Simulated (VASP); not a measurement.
# CaS (Fm-3m) in VASP: further runs

CaS is run at these levels: PBE; tasks: single point.

All numbers are computed with VASP 6.6.1; they aren't measurements. Logs are shortened: lines on timing, memory, paths and dates and some standing lists are left out, and cuts for length are marked.

## (1) The cell of the first run

It takes space group Fm-3m (No. 225, cubic). Conventional cell: a = 5.686 Å, b = 5.686 Å, c = 5.686 Å, α = 90.00°, β = 90.00°, γ = 90.00°. Ca (site symmetry m-3m) has 6 S at 2.84 Å within 3.7 Å. S (site symmetry m-3m) has 6 Ca at 2.84 Å within 3.7 Å.

## (2) Single point, PBE

POSCAR reads:

```
CaS
1.0
    0.0000000000      2.8430000000      2.8430000000
    2.8430000000      0.0000000000      2.8430000000
    2.8430000000      2.8430000000      0.0000000000
Ca S
1 1
Direct
    0.0000000000      0.0000000000      0.0000000000
    0.5000000000      0.5000000000      0.5000000000
```

INCAR.step1 reads:

```
SYSTEM = CaS
GGA = PE
ISMEAR = 0
SIGMA = 0.03
LWAVE = .FALSE.
LCHARG = .TRUE.
NBANDS = 24
PREC = Accurate
LASPH = .TRUE.
LREAL = .FALSE.
ALGO = Normal
EDIFF = 1E-6
NELM = 120
GGA_COMPAT = .FALSE.
ENCUT = 300
EFERMI = MIDGAP
```

KPOINTS.step1 reads:

```
k-points
0
Gamma
  7 7 7
```

INCAR.step2 reads:

```
SYSTEM = CaS
GGA = PE
ISMEAR = -5
LWAVE = .FALSE.
LCHARG = .FALSE.
NBANDS = 24
PREC = Accurate
LASPH = .TRUE.
LREAL = .FALSE.
ALGO = Normal
EDIFF = 1E-6
NELM = 120
GGA_COMPAT = .FALSE.
ENCUT = 300
EFERMI = MIDGAP
NEDOS = 2001
LORBIT = 11
EMIN = -13.0295
EMAX = 11.9705
ICHARG = 11
```

KPOINTS.step2 reads:

```
Automatic mesh
0
Gamma
  11 11 11
  0 0 0
```

Potentials or basis: VASP PAW PBE potentials, release 64 (Ca_sv, S).

Launch:

```sh
> cat potpaw_PBE.64/Ca_sv/POTCAR potpaw_PBE.64/S/POTCAR > POTCAR
> cp INCAR.step1 INCAR
> cp KPOINTS.step1 KPOINTS
> mpirun -np 1 vasp_std > vasp.out
> cp INCAR.step2 INCAR
> cp KPOINTS.step2 KPOINTS
> mpirun -np 1 vasp_std > vasp.out
```

OUTCAR:

```text
SYSTEM = CaS
   GGA = PE
   ISMEAR = -5
   PREC = Accurate
   LASPH = .TRUE.
   LREAL = .FALSE.
   EDIFF = 1E-6
   NELM = 120
   ENCUT = 300
   EFERMI = MIDGAP
   LORBIT = 11
   EMIN = -13.0295
   ICHARG = 11

 Found     56 irreducible k-points:

 Following reciprocal coordinates:
            Coordinates               Weight
  0.000000  0.000000  0.000000      1.000000
  0.090909  0.000000  0.000000      8.000000
  0.181818  0.000000  0.000000      8.000000
  0.272727  0.000000  0.000000      8.000000
  0.363636  0.000000  0.000000      8.000000
  0.454545  0.000000  0.000000      8.000000
   k-points           NKPTS =     56   k-points in BZ     NKDIM =     56   number of bands    NBANDS=     24
   number of dos      NEDOS =   2001   number of ions     NIONS =      2
   total plane-waves  NPLWV =  13824
   dimension x,y,z NGX =    24 NGY =   24 NGZ =   24
   dimension x,y,z NGXF=    48 NGYF=   48 NGZF=   48
   ions per type =               1   1
   NGX,Y,Z   is equivalent  to a cutoff of   9.92,  9.92,  9.92 a.u.
   NGXF,Y,Z  is equivalent  to a cutoff of  19.85, 19.85, 19.85 a.u.
 SYSTEM =  CaS
   PREC   = accura    normal or accurate (medium, high low for compatibility)
   ISTART =      0    job   : 0-new  1-cont  2-samecut
   ICHARG =     11    charge: 1-file 2-atom 10-const
   ISPIN  =      1    spin polarized calculation?
   LNONCOLLINEAR =      F non collinear calculations
   LSORBIT =      F    spin-orbit coupling
   LASPH  =      T    aspherical Exc in radial PAW
   ENCUT  =  300.0 eV  22.05 Ry    4.70 a.u.   5.68  5.68  5.68*2*pi/ulx,y,z
   NELM   =    120;   NELMIN=  2; NELMDL=  0     # of ELM steps
   EDIFF  = 0.1E-05   stopping-criterion for ELM
   LREAL  =      F    real-space projection
   EDIFFG = 0.1E-04   stopping-criterion for IOM
   NSW    =      0    number of steps for IOM
   IBRION =     -1    ionic relax: 0-MD 1-quasi-New 2-CG
   NFREE  =      0    steps in history (QN), initial steepest desc. (CG)
   ISIF   =      2    stress and relaxation
   ISYM   =      2    0-nonsym 1-usesym 2-fastsym
   POTIM  = 0.5000    time-step for ionic-motion
   TEBEG  =    0.0;   TEEND  =   0.0 temperature during run

   SCALEE = 1.0000    scale energy and forces
   PSTRESS=    0.0 pullay stress
   NELECT =      16.0000    total number of electrons
   NUPDOWN=      -1.0000    fix difference up-down
   EMIN   = -13.03;   EMAX   = 11.97  energy-range for DOS
   EFERMI =   0.00;   METHOD = MIDGAP
   ISMEAR =    -5;   SIGMA  =   0.20  broadening in eV -4-tet -1-fermi 0-gaus
   EFERMI_NEDOS =   21; number of points for ismear=-14 and -15
   IALGO  =     38    algorithm
   IMIX   =      4    mixing-type and parameters
     AMIX     =   0.40;   BMIX     =  1.00
     AMIX_MAG =   1.60;   BMIX_MAG =  1.00
  volume/ion in A,a.u.               =      22.98       155.07
  Fermi-wavevector in a.u.,A,eV,Ry     =   1.151670  2.176340 18.045996  1.326343
  Thomas-Fermi vector in A             =   2.288326
   LORBIT       =     11    0 simple, 1 ext, 2 COOP (PROOUT), +10 PAW based schemes
   GGA     = PE    functional components
   LHFCALC =     F    Hartree Fock is set to
   AEXX    =    0.0000 exact exchange contribution
   IVDW    =     0    specifies the selected vdW correction
   LEPSILON=     F    determine dielectric tensor
   LRPA    =     F    only Hartree local field effects (RPA)

   CSHIFT  =0.1000    complex shift for real part using Kramers Kronig

   OMEGAMAX=  -1.0    maximum frequency
 non-spin polarized calculation
 Fermi weights with tetrahedron method with Bloechl corrections
  energy-cutoff  :      300.00
  volume of cell :       45.96
 maximum number of plane-waves:       556

 number of electron      15.9999999 magnetization

 Free energy of the ion-electron system (eV)
  ---------------------------------------------------
  ext. energy  EPLUGINS =         0.00000000
  ---------------------------------------------------
  free energy    TOTEN  =       -10.36884882 eV

  energy without entropy =      -10.36884882  energy(sigma->0) =      -10.36884882

 E-fermi :   3.9508     XC(G=0):  -9.3354

 val. band max:        2.7640511605   @ k =   0.0000   0.0000   0.0000
 cond. band min:       5.1375161405   @ k =   0.4545   0.4545   0.0000
 fundamental gap:      2.3734649800
 Fermi energy:         3.9507836505

 k-point     1 :       0.0000    0.0000    0.0000
  band No.  band energies     occupation
      1     -36.4169      2.00000
      2     -17.3984      2.00000
      3     -17.3984      2.00000
      4     -17.3984      2.00000
      5      -8.5779      2.00000
      6       2.7641      2.00000
      7       2.7641      2.00000
      8       2.7641      2.00000
      9       6.9293      0.00000
     10       6.9293      0.00000
     11       6.9293      0.00000
     12       6.9438      0.00000
     13       7.5276      0.00000
     14       7.5276      0.00000
     15      13.6371      0.00000
     16      15.9072      0.00000
     17      15.9072      0.00000
     18      15.9072      0.00000
     19      18.9174      0.00000
     20      18.9174      0.00000

 k-point     2 :       0.0909    0.0000    0.0000
  band No.  band energies     occupation
      1     -36.4159      2.00000
      2     -17.4123      2.00000
      3     -17.3994      2.00000
      4     -17.3994      2.00000
      5      -8.5192      2.00000
      6       2.3827      2.00000
      7       2.6368      2.00000
      8       2.6368      2.00000
      9       6.9254      0.00000
     10       7.0553      0.00000
     11       7.0553      0.00000
     12       7.3825      0.00000
     13       7.7495      0.00000
     14       7.7495      0.00000
     15      13.7598      0.00000
     16      15.7182      0.00000
     17      15.7182      0.00000
     18      15.7185      0.00000
     19      17.9237      0.00000
     20      17.9237      0.00000

 k-point     3 :       0.1818    0.0000    0.0000
  band No.  band energies     occupation
      1     -36.4135      2.00000
      2     -17.4498      2.00000
      3     -17.4023      2.00000
      4     -17.4023      2.00000
      5      -8.3574      2.00000
      6       1.5722      2.00000
      7       2.3383      2.00000
      8       2.3383      2.00000
      9       6.9548      0.00000
     10       7.3880      0.00000
     11       7.3880      0.00000
     12       8.3411      0.00000
     13       8.3543      0.00000
     14       8.3543      0.00000
     15      13.5808      0.00000
     16      15.0308      0.00000
     17      15.0308      0.00000
     18      15.9223      0.00000
     19      17.1402      0.00000
     20      17.1402      0.00000

 k-point     4 :       0.2727    0.0000    0.0000
  band No.  band energies     occupation
      1     -36.4102      2.00000
      2     -17.4972      2.00000
      3     -17.4061      2.00000
      4     -17.4061      2.00000
      5      -8.1341      2.00000
      6       0.7341      2.00000
      7       2.0117      2.00000
      8       2.0117      2.00000
      9       7.1090      0.00000
     10       7.8757      0.00000
     11       7.8757      0.00000
     12       9.1770      0.00000
     13       9.1770      0.00000
     14       9.2348      0.00000
     15      13.0566      0.00000
     16      13.9440      0.00000
     17      13.9440      0.00000
     18      16.7601      0.00000
     19      16.7601      0.00000
     20      16.8795      0.00000

 k-point     5 :       0.3636    0.0000    0.0000
  band No.  band energies     occupation
      1     -36.4072      2.00000
      2     -17.5401      2.00000
      3     -17.4097      2.00000
      4     -17.4097      2.00000
      5      -7.9148      2.00000
      6       0.0709      2.00000
      7       1.7541      2.00000
      8       1.7541      2.00000
      9       7.4380      0.00000
     10       8.4467      0.00000
     11       8.4467      0.00000
     12       9.4137      0.00000
     13      10.0329      0.00000
     14      10.0329      0.00000
     15      12.8028      0.00000
     16      12.8028      0.00000
     17      13.1915      0.00000
     18      16.5053      0.00000
     19      16.5053      0.00000
     20      17.7980      0.00000

 k-point     6 :       0.4545    0.0000    0.0000
  band No.  band energies     occupation
      1     -36.4054      2.00000
      2     -17.5656      2.00000
      3     -17.4117      2.00000
      4     -17.4117      2.00000
      5      -7.7765      2.00000
      6      -0.2959      2.00000
      7       1.6153      2.00000
      8       1.6153      2.00000
      9       7.8805      0.00000
     10       8.9036      0.00000
     11       8.9036      0.00000
     12       8.9697      0.00000
     13      10.7621      0.00000
     14      10.7621      0.00000
     15      11.8535      0.00000
     16      11.8535      0.00000
     17      13.8512      0.00000
     18      16.3252      0.00000
     19      16.3252      0.00000
     20      18.3251      0.00000

 [... further k-points ...]

 [bands above 20 left out]

------------------------ aborting loop because EDIFF is reached ----------------------------------------

  FORCE on cell =-STRESS in cart. coord.  units (eV):
  Direction    XX          YY          ZZ          XY          YZ          ZX
  --------------------------------------------------------------------------------------
  -------------------------------------------------------------------------------------
  Total        0.2071837      0.2071837      0.2071837      0.0000000     -0.0000000      0.0000000
  in kB        7.2227987      7.2227987      7.2227987      0.0000000     -0.0000000      0.0000000
  external PRESSURE =       7.2227987 kB  Pullay stress =       0.0000000 kB

 VOLUME and BASIS-vectors are now :
 -----------------------------------------------------------------------------
  energy-cutoff  :      300.00
  volume of cell :       45.96
      direct lattice vectors                 reciprocal lattice vectors
     0.000000000  2.843000000  2.843000000    -0.175870559  0.175870559  0.175870559
     2.843000000  0.000000000  2.843000000     0.175870559 -0.175870559  0.175870559
     2.843000000  2.843000000  0.000000000     0.175870559  0.175870559 -0.175870559

 POSITION                                       TOTAL-FORCE (eV/Angst)
 -----------------------------------------------------------------------------------
      0.00000      0.00000      0.00000        -0.000000      0.000000     -0.000000
      2.84300      2.84300      2.84300         0.000000     -0.000000      0.000000
 -----------------------------------------------------------------------------------
    total drift:                                0.000000     -0.000000     -0.000000

  FREE ENERGIE OF THE ION-ELECTRON SYSTEM (eV)
  ---------------------------------------------------
  free  energy   TOTEN  =       -10.3688488240 eV

  energy  without entropy=      -10.3688488240  energy(sigma->0) =      -10.36884882

 total charge

# of ion       s       p       d       tot
------------------------------------------
    1        2.032   5.857   0.245   8.134
    2        1.314   2.481   0.000   3.795
--------------------------------------------------
tot          3.346   8.339   0.245  11.930
```

Run time: 20 s. Hardware: 1 thread of Intel Xeon Platinum 8259CL at 2.50GHz (Skylake/Cascade Lake), shared host; peak memory 0.14 GiB.

Results:

| Item | Value |
| --- | --- |
| Band gap on the k mesh | 2.37 eV (least direct gap 3.17 eV) |
| Valence electrons inside the program's atomic spheres | Ca 8.13; S 3.79 |

Caveat: the cutoff is under 1.25 times the usual one of these potentials, so pressure, stress and relaxed cells hold a basis-set (Pulay) error; an odd mesh through Γ misses points on the zone boundary, where band edges can lie.

## (3) Single point, PBE

POSCAR is that of step 2.

Changes to INCAR.step1 since step 2:

```diff
@@ -14,3 +14,3 @@
 GGA_COMPAT = .FALSE.
-ENCUT = 300
+ENCUT = 520
 EFERMI = MIDGAP
```

KPOINTS.step1 is that of step 2.

Changes to INCAR.step2 since step 2:

```diff
@@ -13,8 +13,8 @@
 GGA_COMPAT = .FALSE.
-ENCUT = 300
+ENCUT = 520
 EFERMI = MIDGAP
-NEDOS = 2001
+NEDOS = 4001
 LORBIT = 11
-EMIN = -13.0295
-EMAX = 11.9705
+EMIN = -13.0317
+EMAX = 11.9683
 ICHARG = 11
```

KPOINTS.step2 reads:

```
Automatic mesh
0
Gamma
  24 24 24
  0 0 0
```

Potentials or basis: VASP PAW PBE potentials, release 64 (Ca_sv, S).

Launch:

```sh
> cat potpaw_PBE.64/Ca_sv/POTCAR potpaw_PBE.64/S/POTCAR > POTCAR
> cp INCAR.step1 INCAR
> cp KPOINTS.step1 KPOINTS
> mpirun -np 1 vasp_std > vasp.out
> cp INCAR.step2 INCAR
> cp KPOINTS.step2 KPOINTS
> mpirun -np 1 vasp_std > vasp.out
```

It took 3.6 min on 1 thread of Intel Xeon Platinum 8259CL at 2.50GHz (Skylake/Cascade Lake), shared host; peak memory 0.46 GiB.

It converged, with:

```yaml
Band_gap_on_the_k_mesh: 2.35 eV (least direct gap 3.16 eV)
Valence_electrons_inside_the_program's_atomic_spheres: Ca 8.13; S 3.79
```

Levels at points of the mesh, in eV from the valence-band top:
```tsv
k point	band 5	band 6	band 7	band 8	band 9	band 10	band 11	band 12
(0.00, 0.00, 0.00)	-11.34	0.00	0.00	0.00	4.16	4.16	4.16	4.18
(0.50, 0.00, 0.00)	-10.52	-3.11	-1.17	-1.17	5.23	6.08	6.21	6.21
(0.50, 0.50, 0.00)	-10.71	-2.28	-0.81	-0.81	2.35	5.61	6.04	6.80
```
